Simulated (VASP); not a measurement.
# TaN (P3m1) in VASP: single point with r2SCAN

Aim: the single point of TaN with r2SCAN.

All numbers are computed with VASP 6.6.1; they aren't measurements. Logs are shortened: lines on timing, memory, paths and dates and some standing lists are left out, and cuts for length are marked.

## Step 1: The cell of the first run

Symmetry: P3m1, No. 156, trigonal system. Conventional cell: a = 2.938 Å, b = 2.938 Å, c = 2.883 Å, α = 90.00°, β = 90.00°, γ = 120.00°. Ta (site symmetry 3m) has 6 N at 2.20 to 2.25 Å and 8 Ta at 2.88 to 2.94 Å within 3.0 Å. Within 3.0 Å of N (site symmetry 3m) lie 6 Ta at 2.20 to 2.25 Å and 8 N at 2.88 to 2.94 Å.

## Step 2: Single point, r2SCAN (all N atoms moved +0.037 Å, as atom 2 along Cartesian [0 0 1])

Contents of POSCAR:

```
TaN
1.0
    2.9379988584      0.0000000000      0.0000000000
   -1.4689994292      2.5443816477      0.0000000000
    0.0000000000      0.0000000000      2.8830000000
Ta N
1 1
Direct
    0.3333333333      0.6666666667      0.5000000000
    0.0000000000      0.0000000000      0.0130072841
```

Contents of INCAR.step1:

```
  ALGO = Normal
  EDIFF = 1E-5
  ENCUT = 770
  GGA = PE
  GGA_COMPAT = False
  ISMEAR = 0
  LASPH = True
  LCHARG = False
  LREAL = False
  LWAVE = True
  NBANDS = 16
  NELM = 120
  PREC = Accurate
  SIGMA = 0.15
```

Contents of INCAR.step2:

```
  ALGO = Normal
  EDIFF = 1E-6
  ENCUT = 770
  GGA_COMPAT = False
  ISIF = 2
  ISMEAR = 0
  ISTART = 1
  LASPH = True
  LCHARG = True
  LELF = True
  LMIXTAU = True
  LREAL = False
  LVHAR = True
  LWAVE = False
  METAGGA = R2SCAN
  NBANDS = 16
  NELM = 120
  PREC = Accurate
  SIGMA = 0.15
```

Contents of KPOINTS:

```
k-points
0
Gamma
  18 18 16
```

Potentials or basis: VASP PAW PBE potentials, release 64 (Ta_sv_GW, N).

Run with:

```
cat potpaw_PBE.64/Ta_sv_GW/POTCAR potpaw_PBE.64/N/POTCAR > POTCAR
cp INCAR.step1 INCAR
mpirun -np 1 vasp_std > vasp.out
cp INCAR.step2 INCAR
mpirun -np 1 vasp_std > vasp.out
```

OUTCAR:

```text
EDIFF = 1E-6
   ENCUT = 770
   ISIF = 2
   ISMEAR = 0
   ISTART = 1
   LASPH = True
   LREAL = False
   METAGGA = R2SCAN
   NELM = 120
   PREC = Accurate

 ion  position               nearest neighbor table
   1  0.333  0.667  0.500-   2 2.20   2 2.20   2 2.20   2 2.25   2 2.25   2 2.25
   2  0.000  0.000  0.013-   1 2.20   1 2.20   1 2.20   1 2.25   1 2.25   1 2.25

  LATTYP: Found a hexagonal cell.
 ALAT       =     2.9379988584
 C/A-ratio  =     0.9812801635

  Lattice vectors:

 A1 = (   2.9379988584,   0.0000000000,   0.0000000000)
 A2 = (  -1.4689994292,   2.5443816477,   0.0000000000)
 A3 = (   0.0000000000,   0.0000000000,   2.8830000000)

Analysis of symmetry for initial positions (statically):
=====================================================================
 Subroutine PRICEL returns:
 Original cell was already a primitive cell.

 Routine SETGRP: Setting up the symmetry group for a
 hexagonal supercell.

 Subroutine GETGRP returns: Found  6 space group operations
 (whereof  6 operations were pure point group operations)
 out of a pool of 24 trial point group operations.

The static configuration has the point symmetry C_3v.

Analysis of symmetry for dynamics (positions and initial velocities):
=====================================================================
 Subroutine PRICEL returns:
 Original cell was already a primitive cell.

 Routine SETGRP: Setting up the symmetry group for a
 hexagonal supercell.

 Subroutine GETGRP returns: Found  6 space group operations
 (whereof  6 operations were pure point group operations)
 out of a pool of 24 trial point group operations.

The dynamic configuration has the point symmetry C_3v.

 Subroutine INISYM returns: Found  6 space group operations
 (whereof  6 operations are pure point group operations),
 and found     1 'primitive' translations

----------------------------------------------------------------------------------------

                                     Primitive cell

  volume of cell :      21.5516

  direct lattice vectors                    reciprocal lattice vectors
     2.937998858  0.000000000  0.000000000     0.340367729  0.196511400  0.000000000
    -1.468999429  2.544381648  0.000000000     0.000000000  0.393022800  0.000000000
     0.000000000  0.000000000  2.883000000     0.000000000  0.000000000  0.346860909

  length of vectors
     2.937998858  2.937998858  2.883000000     0.393022800  0.393022800  0.346860909

  position of ions in fractional coordinates (direct lattice)
[... 80 lines left out ...]
   LREAL  =      F    real-space projection
   EDIFFG = 0.1E-04   stopping-criterion for IOM
   NSW    =      0    number of steps for IOM
   IBRION =     -1    ionic relax: 0-MD 1-quasi-New 2-CG
   NFREE  =      0    steps in history (QN), initial steepest desc. (CG)
   ISIF   =      2    stress and relaxation
   ISYM   =      2    0-nonsym 1-usesym 2-fastsym
   POTIM  = 0.5000    time-step for ionic-motion
   TEBEG  =    0.0;   TEEND  =   0.0 temperature during run
   PSTRESS=    0.0 pullay stress
   NELECT =      18.0000    total number of electrons
   NUPDOWN=      -1.0000    fix difference up-down
   EMIN   =  10.00;   EMAX   =-10.00  energy-range for DOS
   EFERMI =   0.00;   METHOD = LEGACY
   ISMEAR =     0;   SIGMA  =   0.15  broadening in eV -4-tet -1-fermi 0-gaus
   EFERMI_NEDOS =   21; number of points for ismear=-14 and -15
   IALGO  =     38    algorithm
   IMIX   =      4    mixing-type and parameters
     AMIX     =   0.40;   BMIX     =  1.00
     AMIX_MAG =   1.60;   BMIX_MAG =  1.00
  volume/ion in A,a.u.               =      10.78        72.72
  Fermi-wavevector in a.u.,A,eV,Ry     =   1.541722  2.913433 32.339793  2.376908
  Thomas-Fermi vector in A             =   2.647628
   LORBIT       =      0    0 simple, 1 ext, 2 COOP (PROOUT), +10 PAW based schemes
   METAGGA = R2SCAN    functional components
   LHFCALC =     F    Hartree Fock is set to
   AEXX    =    0.0000 exact exchange contribution
   IVDW    =     0    specifies the selected vdW correction
   LEPSILON=     F    determine dielectric tensor
   LRPA    =     F    only Hartree local field effects (RPA)
 non-spin polarized calculation
 Gauss-broadening in eV      SIGMA  =   0.15
  energy-cutoff  :      770.00
  volume of cell :       21.55
 maximum number of plane-waves:      1070
 NGX is ok and might be reduce to    28

 number of electron      17.9999999 magnetization

 Free energy of the ion-electron system (eV)
  ---------------------------------------------------
  ext. energy  EPLUGINS =         0.00000000
  ---------------------------------------------------
  free energy    TOTEN  =       -62.94676191 eV

  energy without entropy =      -62.94621922  energy(sigma->0) =      -62.94649056

 E-fermi :  12.4076     XC(G=0): -14.6436

 val. band max:       12.3853066141   @ k =   0.0000   0.0000   0.4375
 cond. band min:      12.4076184900   @ k =   0.3333   0.3333   0.0000
 fundamental gap:      0.0223118759
 Fermi energy:        12.4075568118

 k-point     1 :       0.0000    0.0000    0.0000
  band No.  band energies     occupation
      1     -58.1792      2.00000
      2     -23.7263      2.00000
      3     -23.4690      2.00000
      4     -23.4690      2.00000
      5      -6.3786      2.00000
      6       7.5782      2.00000
[... 433 lines left out ...]
      3     -23.7822      2.00000
      4     -23.5794      2.00000
      5      -4.1088      2.00000
      6       4.0163      2.00000
[... 8 lines left out ...]
     15      25.2528      0.00000
     16      28.9986      0.00000

 [... further k-points ...]

------------------------ aborting loop because EDIFF is reached ----------------------------------------

  FORCE on cell =-STRESS in cart. coord.  units (eV):
  Direction    XX          YY          ZZ          XY          YZ          ZX
  --------------------------------------------------------------------------------------
  -------------------------------------------------------------------------------------
  Total       -0.0392979     -0.0392979      0.1008864      0.0000000      0.0000000      0.0000000
  in kB       -2.9214702     -2.9214702      7.5000608      0.0000000      0.0000000      0.0000000
  external PRESSURE =       0.5523735 kB  Pullay stress =       0.0000000 kB

 VOLUME and BASIS-vectors are now :
 -----------------------------------------------------------------------------
  energy-cutoff  :      770.00
  volume of cell :       21.55
      direct lattice vectors                 reciprocal lattice vectors
     2.937998858  0.000000000  0.000000000     0.340367729  0.196511400  0.000000000
    -1.468999429  2.544381648  0.000000000     0.000000000  0.393022800  0.000000000
     0.000000000  0.000000000  2.883000000     0.000000000  0.000000000  0.346860909

 POSITION                                       TOTAL-FORCE (eV/Angst)
 -----------------------------------------------------------------------------------
     -0.00000      1.69625      1.44150         0.000000      0.000000      0.545133
      0.00000      0.00000      0.03750        -0.000000      0.000000     -0.545133
 -----------------------------------------------------------------------------------
    total drift:                                0.000000     -0.000000      0.000103

  FREE ENERGIE OF THE ION-ELECTRON SYSTEM (eV)
  ---------------------------------------------------
  free  energy   TOTEN  =       -62.9467619054 eV

  energy  without entropy=      -62.9462192185  energy(sigma->0) =      -62.94649056
```

OUTCAR.step1:

```text
EDIFF = 1E-5
   ENCUT = 770
   GGA = PE
   ISMEAR = 0
   LASPH = True
[... 678 lines left out ...]
 -----------------------------------------------------------------------------------
     -0.00000      1.69625      1.44150        -0.000000      0.000000      0.540962
      0.00000      0.00000      0.03750         0.000000     -0.000000     -0.540962
 -----------------------------------------------------------------------------------
    total drift:                                0.000000     -0.000000     -0.000035

  FREE ENERGIE OF THE ION-ELECTRON SYSTEM (eV)
  ---------------------------------------------------
  free  energy   TOTEN  =       -24.9556348576 eV

  energy  without entropy=      -24.9549812260  energy(sigma->0) =      -24.95530804
```

It took 15 min on 1 thread of Intel Xeon Platinum 8488C (Sapphire Rapids), shared host; peak memory 0.47 GiB.

Results:

```yaml
Free_energy: -62.9468 eV
Pressure: 0.1 GPa
Largest_force: 0.545 eV/Å
Band_gap_on_the_k_mesh: zero (bands 9 and 10 overlap by 0.48 eV)
```

Forces on the atoms (eV/Å):
```
Ta   0.000  0.000  0.545
N    0.000  0.000 -0.545
```

Stress tensor (GPa, compression positive):
```
-0.29  0.00  0.00
 0.00 -0.29  0.00
 0.00  0.00  0.75
```

Levels at points of the mesh, in eV from the Fermi level:
```tsv
k point	band 7	band 8	band 9	band 10	band 11	band 12
(0.00, 0.00, 0.00)	-4.83	-4.44	-3.08	2.46	3.71	3.71
(0.50, 0.00, 0.00)	-5.44	-3.58	-3.42	3.25	4.14	5.46
(0.00, 0.00, 0.50)	-3.98	-3.98	-0.06	-0.06	2.38	3.62
(0.50, 0.00, 0.50)	-6.45	-5.93	-0.51	4.46	5.49	6.12
```

Caveat: the cell differs from its parent crystal (all N atoms moved +0.037 Å, as atom 2 along Cartesian [0 0 1]); the PAW data sets were made with another functional, which shifts forces and pressure a little; spin-orbit coupling is left out, which moves the levels of the heavy elements.

The gap in the log of VASP goes by the Fermi energy; the results here count the filled bands.